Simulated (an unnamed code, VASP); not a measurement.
HgTe: VASP beside the unnamed code

The input INCAR:

```
PREC     = Accurate       # precision mode
ENCUT    = 520            # plane-wave cutoff, eV
EDIFF    = 1E-7           # SCF threshold, eV
ISMEAR   = -1             # smearing method
SIGMA    = 0.02           # smearing width, eV
LREAL    = False          # projectors in reciprocal space
LASPH    = True           # aspherical terms in the spheres
NELM     = 80             # most SCF steps
ALGO     = Normal         # electronic algorithm
ISIF     = 2              # what is computed and relaxed
LWAVE    = False          # write WAVECAR
LCHARG   = False          # write CHGCAR
GGA      = PS             # functional
NBANDS   = 16             # bands
```

Contents of KPOINTS:

```
Automatic mesh
0
Gamma
  8 8 8
```

File POSCAR:

```
HgTe
1.0
   -3.0456030000      3.0456030000      1.5594100000
    3.0456030000     -3.0456030000      1.5594100000
    3.0456030000      3.0456030000     -1.5594100000
Hg Te
1 1
Direct
    0.2660317043      0.7660317043      0.5000000000
    0.0000000000      0.0000000000      0.0000000000
```

Input for the unnamed code:

```yaml
crystal:
  lattice:
    - [-3.045603, 3.045603, 1.55941]
    - [3.045603, -3.045603, 1.55941]
    - [3.045603, 3.045603, -1.55941]
  atoms:
    - { symbol: Hg, position: [0.26603170429842055, 0.7660317042984206, 0.5] }
    - { symbol: Te, position: [0.0, 0.0, 0.0] }
basis:
  ecutwfc: 550.0
kpoints:
  mp_grid:
    grid: [8, 8, 8]
hamiltonian:
  xc: pbesol
  pseudopotentials:
    kind: paw
scf:
  convergence:
    dr2_threshold: 1.0e-10
  occupations:
    method: fermi_dirac
    width: 0.02
output:
  forces: true
```

Alike in both runs: task single point; functional PBEsol; k mesh 8 × 8 × 8; occupations fermi-dirac, width 0.02 eV; no spin polarisation.

```csv
,VASP,unnamed code
version,VASP 6.6.1,unnamed code
potentials or method,"VASP PAW PBE potentials, release 64 (Hg, Te), cutoff 520 eV","plane waves, PAW"
valence electrons in the cell,18,36
```

|  | VASP | unnamed code | unnamed code less VASP |
| --- | --- | --- | --- |
| rms of the force components (eV/Å) | 0.006 | 0.006 | 0.0000 |

VASP's potentials were made for PBE, not for PBEsol. Atom by atom the forces differ by 0.000 eV/Å (rms over components). With one functional, cell and mesh, what is left measures potentials, basis and numerics. VASP's potentials hold 18 valence electrons a cell and the unnamed code's 36, so a difference there can come from the potentials and not from the codes.

Spin-orbit coupling is off throughout.

Run times:

|  | VASP | unnamed code |
| --- | --- | --- |
| wall time | not given | 17 s |
| run on | 1 core | 1 thread |
| processor | Intel Xeon Platinum 8375C (Ice Lake) | Arm Neoverse V1 |
| launch command | `mpirun -np 1 vasp_std > vasp.out` | not recorded |

Each time is that of a single run on a shared host, so it is rough. A time includes anything else that the run computed. The unnamed code was a development build. These times show the scale of the cost.
